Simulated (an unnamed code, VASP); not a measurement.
Mg2Ge2N: VASP beside the unnamed code

```
Mg Ge N
1.0
     4.06581    0.00000    0.00000
     0.00000    4.06581    0.00000
     0.00000    0.00000    6.67614
Mg Ge N
2 2 1
Direct
  0.50000 0.00000 0.55602
  0.00000 0.50000 0.55602
  0.00000 0.00000 0.22968
  0.00000 0.00000 0.88205
  0.50000 0.50000 0.55545
```

Alike in both runs: functional PBE; k mesh 10 × 10 × 6; occupations gaussian, width 0.1 eV; no spin polarisation.

The unnamed code relaxed the structure, and its values are those at the end. VASP's run is a single point on that final structure, the one shown.

```csv
,VASP,unnamed code
version,VASP 6.6.1,unnamed code
potentials or method,"VASP PAW PBE potentials, release 64 (Mg, Ge_d, N)","scalar-relativistic, plane waves, PAW"
plane-wave cutoff (eV),520,420
valence electrons in the cell,37,53
```

```tsv
	VASP	unnamed code	unnamed code less VASP
gap on the k mesh at the Fermi level (eV)	none	none	-
pressure (GPa)	-0.1	0.0	+0.14
```

A gap of «none» marks a metal or a gap that the smearing closes. The functional is the same, so the differences come from potentials, cutoffs and numerics. VASP's potentials hold 37 valence electrons a cell and the unnamed code's 53, so a difference there can come from the potentials and not from the codes.

Cost of the runs:

|  | VASP | unnamed code |
| --- | --- | --- |
| wall time | not given | 149 s |
| run on | 1 core | 1 thread |
| processor | Intel Xeon 8259CL | Intel Xeon at 2.7 GHz |
| launch command | `mpirun -np 1 vasp_std > vasp.out` | `dft run input.yaml --threads 1 --pin off --max-ram 2560MiB --backend cpu --events-out ev --progress --plain --runs-dir out` |

Each run was timed once on a host shared with other jobs, which can slow it. The unnamed code's time covers its whole relaxation, of 5 steps. The unnamed code was a development build.
